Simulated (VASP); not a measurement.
# WCSe2O in VASP: notebook

Runs on WCSe2O. Level: PBE+D3(BJ). Tasks: single point.

Program: VASP 6.6.1. These are calculated values, not measurements. Logs are shortened: lines on timing, memory, paths and dates and some standing lists are left out, and cuts for length are marked.

### Step 1. The cell of the first run

The cell holds a slab with vacuum, 5 atoms: a = 3.286 Å, b = 3.286 Å, c = 22.519 Å, α = 90.00°, β = 90.00°, γ = 120.00°.

### Step 2. Single point, PBE+D3(BJ)

INCAR

```
SYSTEM = WCSe2O
PREC     = Accurate       ! precision mode
ENCUT    = 520            ! plane-wave cutoff, eV
EDIFF    = 1E-6           ! SCF threshold, eV
ISMEAR   = 0              ! smearing method
SIGMA    = 0.05           ! smearing width, eV
LREAL    = .FALSE.        ! projectors in reciprocal space
LASPH    = .TRUE.         ! aspherical terms in the spheres
NELM     = 120            ! most SCF steps
ALGO     = Normal         ! electronic algorithm
ISIF     = 2              ! what is computed and relaxed
LWAVE    = .FALSE.        ! write WAVECAR
LCHARG   = .FALSE.        ! write CHGCAR
LDIPOL   = .TRUE.       
IDIPOL   = 3            
DIPOL    = 0.5 0.5 0.348
GGA      = PE             ! functional
IVDW     = 12             ! dispersion correction
NBANDS   = 26             ! bands
GGA_COMPAT= .FALSE.      
NELMDL   = -8
```

KPOINTS

```
regular mesh
0
G
  9 9 1
  0 0 0
```

POSCAR

```
WCSe2O
1.0
    3.2857532504      0.0000000000      0.0000000000
   -1.6428766252      2.8455457854      0.0000000000
    0.0000000000      0.0000000000     22.5187095360
W Se O C
1 2 1 1
Direct
    0.0000000000      0.0000000000      0.2524280869
    0.3333333333      0.6666666667      0.3272261017
    0.3333333333      0.6666666667      0.1776300722
    0.3333333333      0.8333333333      0.4648894076
    0.3333333333      0.8333333333      0.5159580533
```

Potentials or basis: VASP PAW PBE potentials, release 64 (W_sv, Se, O, C).

Run with:

```console
cat potpaw_PBE.64/W_sv/POTCAR potpaw_PBE.64/Se/POTCAR potpaw_PBE.64/O/POTCAR potpaw_PBE.64/C/POTCAR > POTCAR
mpirun -np 1 vasp_std > vasp.out
```

OUTCAR:

```text
SYSTEM = WCSe2O
   PREC = Accurate
   ENCUT = 520
   EDIFF = 1E-6
   ISMEAR = 0
   LREAL = .FALSE.
   LASPH = .TRUE.
   NELM = 120
   ISIF = 2
   GGA = PE
   IVDW = 12
   NELMDL = -8
 IVDW          = 12

 ion  position               nearest neighbor table
   1  0.000  0.000  0.252-   3 2.54   3 2.54   3 2.54   2 2.54   2 2.54   2 2.54
   2  0.333  0.667  0.327-   1 2.54   1 2.54   1 2.54
   3  0.333  0.667  0.178-   1 2.54   1 2.54   1 2.54
   4  0.333  0.833  0.465-   5 1.15
   5  0.333  0.833  0.516-   4 1.15

  LATTYP: Found a hexagonal cell.
 ALAT       =     3.2857532504
 C/A-ratio  =     6.8534390199

  Lattice vectors:

 A1 = (   3.2857532504,   0.0000000000,   0.0000000000)
 A2 = (  -1.6428766252,   2.8455457854,   0.0000000000)
 A3 = (   0.0000000000,   0.0000000000,  22.5187095360)

Analysis of symmetry for initial positions (statically):
=====================================================================
 Subroutine PRICEL returns:
 Original cell was already a primitive cell.

 Routine SETGRP: Setting up the symmetry group for a
 hexagonal supercell.

 Subroutine GETGRP returns: Found  1 space group operations
 (whereof  1 operations were pure point group operations)
 out of a pool of 24 trial point group operations.

The static configuration has the point symmetry C_1 .

Analysis of symmetry for dynamics (positions and initial velocities):
=====================================================================
 Subroutine PRICEL returns:
 Original cell was already a primitive cell.

 Routine SETGRP: Setting up the symmetry group for a
 hexagonal supercell.

 Subroutine GETGRP returns: Found  1 space group operations
 (whereof  1 operations were pure point group operations)
 out of a pool of 24 trial point group operations.

The dynamic configuration has the point symmetry C_1 .

 Subroutine INISYM returns: Found  1 space group operations
 (whereof  1 operations are pure point group operations),
 and found     1 'primitive' translations

----------------------------------------------------------------------------------------

                                     Primitive cell

  volume of cell :     210.5446

  direct lattice vectors                    reciprocal lattice vectors
     3.285753250  0.000000000  0.000000000     0.304344217  0.175713216  0.000000000
    -1.642876625  2.845545785  0.000000000     0.000000000  0.351426431  0.000000000
     0.000000000  0.000000000 22.518709536     0.000000000  0.000000000  0.044407518

  length of vectors
     3.285753250  3.285753250 22.518709536     0.351426431  0.351426431  0.044407518

  position of ions in fractional coordinates (direct lattice)
     0.000000000  0.000000000  0.252428087
     0.333333333  0.666666667  0.327226102
     0.333333333  0.666666667  0.177630072
     0.333333333  0.833333333  0.464889408
     0.333333333  0.833333333  0.515958053

  ion indices of the primitive-cell ions
   primitive index   ion index
                 1           1
                 2           2
                 3           3
                 4           4
                 5           5

----------------------------------------------------------------------------------------

 KPOINTS: regular mesh

Automatic generation of k-mesh.
 Grid dimensions read from file:
 generate k-points for:    9    9    1

 Generating k-lattice:

  Cartesian coordinates                     Fractional coordinates (reciprocal lattice)
     0.033816024  0.019523691  0.000000000     0.111111111 -0.000000000  0.000000000
     0.000000000  0.039047381  0.000000000     0.000000000  0.111111111  0.000000000
     0.000000000  0.000000000  0.044407518     0.000000000  0.000000000  1.000000000

  Length of vectors
     0.039047381  0.039047381  0.044407518

  Shift w.r.t. Gamma in fractional coordinates (k-lattice)
     0.000000000  0.000000000  0.000000000

 Subroutine IBZKPT returns following result:
 ===========================================

 Found     41 irreducible k-points:

 Following reciprocal coordinates:
            Coordinates               Weight
  0.000000  0.000000  0.000000      1.000000
  0.111111 -0.000000  0.000000      2.000000
  0.000000  0.111111  0.000000      2.000000
 -0.111111  0.111111  0.000000      2.000000
  0.222222  0.000000  0.000000      2.000000
  0.000000  0.222222  0.000000      2.000000
[... 16 lines left out ...]
  0.333333  0.111111  0.000000      2.000000
 -0.111111  0.444444  0.000000      2.000000
 [... further k-points ...]
   k-points           NKPTS =     41   k-points in BZ     NKDIM =     41   number of bands    NBANDS=     26
   number of dos      NEDOS =    301   number of ions     NIONS =      5
   total plane-waves  NPLWV =  96768
   dimension x,y,z NGX =    24 NGY =   24 NGZ =  168
   dimension x,y,z NGXF=    48 NGYF=   48 NGZF=  336
   ions per type =               1   2   1   1
   NGX,Y,Z   is equivalent  to a cutoff of  12.14, 12.14, 12.40 a.u.
   NGXF,Y,Z  is equivalent  to a cutoff of  24.29, 24.29, 24.81 a.u.
 SYSTEM =  WCSe2O
   PREC   = accura    normal or accurate (medium, high low for compatibility)
   ISTART =      0    job   : 0-new  1-cont  2-samecut
   ICHARG =      2    charge: 1-file 2-atom 10-const
   ISPIN  =      1    spin polarized calculation?
   LNONCOLLINEAR =      F non collinear calculations
   LSORBIT =      F    spin-orbit coupling
   LASPH  =      T    aspherical Exc in radial PAW
   ENCUT  =  520.0 eV  38.22 Ry    6.18 a.u.   6.11  6.11 41.87*2*pi/ulx,y,z
   NELM   =    120;   NELMIN=  2; NELMDL= -8     # of ELM steps
   EDIFF  = 0.1E-05   stopping-criterion for ELM
   LREAL  =      F    real-space projection
   EDIFFG = 0.1E-04   stopping-criterion for IOM
   NSW    =      0    number of steps for IOM
   IBRION =     -1    ionic relax: 0-MD 1-quasi-New 2-CG
   NFREE  =      0    steps in history (QN), initial steepest desc. (CG)
   ISIF   =      2    stress and relaxation
   ISYM   =      2    0-nonsym 1-usesym 2-fastsym
   POTIM  = 0.5000    time-step for ionic-motion
   TEBEG  =    0.0;   TEEND  =   0.0 temperature during run
   PSTRESS=    0.0 pullay stress
   NELECT =      36.0000    total number of electrons
   NUPDOWN=      -1.0000    fix difference up-down
   EMIN   =  10.00;   EMAX   =-10.00  energy-range for DOS
   EFERMI =   0.00;   METHOD = LEGACY
   ISMEAR =     0;   SIGMA  =   0.05  broadening in eV -4-tet -1-fermi 0-gaus
   EFERMI_NEDOS =   21; number of points for ismear=-14 and -15
   IALGO  =     38    algorithm
   IMIX   =      4    mixing-type and parameters
     AMIX     =   0.40;   BMIX     =  1.00
     AMIX_MAG =   1.60;   BMIX_MAG =  1.00
  volume/ion in A,a.u.               =      42.11       284.16
  Fermi-wavevector in a.u.,A,eV,Ry     =   0.908645  1.717090 11.233460  0.825636
  Thomas-Fermi vector in A             =   2.032596
   LORBIT       =      0    0 simple, 1 ext, 2 COOP (PROOUT), +10 PAW based schemes
   GGA     = PE    functional components
   LHFCALC =     F    Hartree Fock is set to
   AEXX    =    0.0000 exact exchange contribution
   IVDW    =    12    specifies the selected vdW correction
   LEPSILON=     F    determine dielectric tensor
   LRPA    =     F    only Hartree local field effects (RPA)
 non-spin polarized calculation
 Gauss-broadening in eV      SIGMA  =   0.05
  energy-cutoff  :      520.00
  volume of cell :      210.54
 maximum number of plane-waves:      5730
   NGX = 13   NGY = 13   NGZ = 83

 dipolmoment           0.000000      0.000000     -0.001386 electrons x Angstroem

 number of electron      35.9999999 magnetization

 dipolmoment           0.000000      0.000000      0.009293 electrons x Angstroem

 Free energy of the ion-electron system (eV)
  ---------------------------------------------------
  ext. energy  EPLUGINS =         0.00000000
  ---------------------------------------------------
  free energy    TOTEN  =       -36.24326542 eV

  energy without entropy =      -36.24326542  energy(sigma->0) =      -36.24326542

 E-fermi :  -0.6204     XC(G=0):  -4.8051

 val. band max:       -1.0535018393   @ k =   0.3333   0.3333   0.0000
 cond. band min:       0.0262767606   @ k =   0.4444   0.0000   0.0000
 fundamental gap:      1.0797785999
 Fermi energy:        -0.6204160263

 k-point     1 :       0.0000    0.0000    0.0000
  band No.  band energies     occupation
      1     -75.0893      2.00000
      2     -39.3353      2.00000
      3     -39.2007      2.00000
      4     -39.2003      2.00000
      5     -25.9407      2.00000
      6     -15.8651      2.00000
[... 18 lines left out ...]
     25       3.3577      0.00000
     26       3.7666      0.00000

 k-point     2 :       0.1111   -0.0000    0.0000
  band No.  band energies     occupation
      1     -75.0881      2.00000
      2     -39.3301      2.00000
      3     -39.2282      2.00000
      4     -39.2071      2.00000
      5     -25.9244      2.00000
      6     -15.6798      2.00000
[... 18 lines left out ...]
     25       3.7818      0.00000
     26       4.0355      0.00000

 k-point     3 :       0.0000    0.1111    0.0000
  band No.  band energies     occupation
      1     -75.0881      2.00000
      2     -39.3301      2.00000
      3     -39.2281      2.00000
      4     -39.2072      2.00000
      5     -25.9244      2.00000
      6     -15.6798      2.00000
[... 572 lines left out ...]
 k-point    23 :       0.3333    0.1111    0.0000
  band No.  band energies     occupation
      1     -75.0797      2.00000
      2     -39.4014      2.00000
      3     -39.2939      2.00000
      4     -39.2649      2.00000
      5     -25.8095      2.00000
      6     -14.0813      2.00000
[... 18 lines left out ...]
     25       4.6698      0.00000
     26       6.0153      0.00000

 k-point    24 :      -0.1111    0.4444    0.0000
  band No.  band energies     occupation
      1     -75.0797      2.00000
      2     -39.4015      2.00000
      3     -39.2939      2.00000
      4     -39.2649      2.00000
      5     -25.8095      2.00000
      6     -14.0811      2.00000
[... 18 lines left out ...]
     25       4.6766      0.00000
     26       6.0101      0.00000

 [... further k-points ...]

------------------------ aborting loop because EDIFF is reached ----------------------------------------

 vacuum level on the upper side and lower side of the slab       (xc-potential included)         0.080        -0.096

 Edisp (eV)   -1.22396

 E8    (eV) :    -0.5412

  FORCE on cell =-STRESS in cart. coord.  units (eV):
  Direction    XX          YY          ZZ          XY          YZ          ZX
  --------------------------------------------------------------------------------------
  -------------------------------------------------------------------------------------
  Total       0.37501     0.39364    -0.14020    -0.01230     0.14183    -0.08740
  in kB       2.85372     2.99546    -1.06691    -0.09357     1.07930    -0.66505
  external pressure =        1.59 kB  Pullay stress =        0.00 kB

 VOLUME and BASIS-vectors are now :
 -----------------------------------------------------------------------------
  energy-cutoff  :      520.00
  volume of cell :      210.54
      direct lattice vectors                 reciprocal lattice vectors
     3.285753250  0.000000000  0.000000000     0.304344217  0.175713216  0.000000000
    -1.642876625  2.845545785  0.000000000     0.000000000  0.351426431  0.000000000
     0.000000000  0.000000000 22.518709536     0.000000000  0.000000000  0.044407518

 POSITION                                       TOTAL-FORCE (eV/Angst)
 -----------------------------------------------------------------------------------
      0.00000      0.00000      5.68435         0.005581     -0.006829     -0.014327
     -0.00000      1.89703      7.36871         0.022787     -0.038663     -0.114705
     -0.00000      1.89703      4.00000        -0.000382     -0.000054     -0.050256
     -0.27381      2.37129     10.46871        -0.034544      0.055279      0.888754
     -0.27381      2.37129     11.61871         0.006558     -0.009733     -0.709466
 -----------------------------------------------------------------------------------
    total drift:                               -0.000013      0.000026      0.000341

  FREE ENERGIE OF THE ION-ELECTRON SYSTEM (eV)
  ---------------------------------------------------
  free  energy   TOTEN  =       -37.4672290534 eV

  energy  without entropy=      -37.4672290534  energy(sigma->0) =      -37.46722905

 vacuum level on the upper side and lower side of the slab         4.185         4.005
```

Run time: 10 min. Hardware: 1 thread of Intel Xeon 8259CL, shared host; peak memory 0.48 GiB.

What came out:

| Quantity | Value |
| --- | --- |
| Free energy | -37.4672 eV |
| Largest force | 0.891 eV/Å |
| Band gap on the k mesh | 1.08 eV (least direct gap 1.58 eV) |
| Dispersion energy per atom | -0.245 eV |

Forces in eV/Å, atoms in the order of the input:
```
W    0.006 -0.007 -0.014
Se   0.023 -0.039 -0.115
Se   0.000  0.000 -0.050
O   -0.035  0.055  0.889
C    0.007 -0.010 -0.709
```

Caveat: spin-orbit coupling is left out, which moves the levels of the heavy elements.

### Step 3. Single point, PBE+D3(BJ)

INCAR

```
SYSTEM = WCSe2O
PREC = Accurate
ENCUT = 520
EDIFF = 1E-6
ISMEAR = 0
SIGMA = 0.05
LREAL = .FALSE.
LASPH = .TRUE.
NELM = 120
ALGO = Normal
ISIF = 2
LWAVE = .FALSE.
LCHARG = .TRUE.
LDIPOL = .TRUE.
IDIPOL = 3
DIPOL = 0.5 0.5 0.348
GGA = PE
IVDW = 12
LELF = .TRUE.
LVHAR = .TRUE.
LVACPOTAV = .TRUE.
NBANDS = 26
GGA_COMPAT = .FALSE.
NELMDL = -8
```

KPOINTS

```
Automatic mesh
0
G
  9 9 1
  0 0 0
```

Edit POSCAR of step 2 so:

```diff
@@ -11,3 +11,3 @@
     0.3333333333      0.6666666667      0.1776300722
-    0.3333333333      0.8333333333      0.4648894076
-    0.3333333333      0.8333333333      0.5159580533
+    0.5000000000      1.3333333333      0.4648894076
+    0.5000000000      1.3333333333      0.5159580533
```

Potentials or basis: VASP PAW PBE potentials, release 64 (W_sv, Se, O, C).

Run with:

```console
cat potpaw_PBE.64/W_sv/POTCAR potpaw_PBE.64/Se/POTCAR potpaw_PBE.64/O/POTCAR potpaw_PBE.64/C/POTCAR > POTCAR
mpirun -np 1 vasp_std > vasp.out
```

It took 11 min on 1 thread of Intel Xeon 8259CL, shared host; peak memory 0.47 GiB.

It converged, with:

* Free energy: -37.5104 eV
* Largest force: 0.755 eV/Å
* Band gap on the k mesh: 1.20 eV (least direct gap 1.67 eV)
* Dispersion energy per atom: -0.245 eV

Forces in eV/Å, atoms in the order of the input:
```
W   -0.001  0.003  0.012
Se  -0.017  0.012  0.009
Se  -0.001  0.000 -0.049
O    0.022 -0.018  0.755
C   -0.003  0.003 -0.727
```

Levels at points of the mesh, in eV from the valence-band top:
| k point | band 16 | band 17 | band 18 | band 19 | band 20 | band 21 |
| --- | --- | --- | --- | --- | --- | --- |
| (0.00, 0.00, 0.00) | -1.17 | -1.17 | -0.39 | 2.99 | 2.99 | 3.14 |

Caveat: spin-orbit coupling is left out, which moves the levels of the heavy elements.

(Continued in part 2 of 2.)
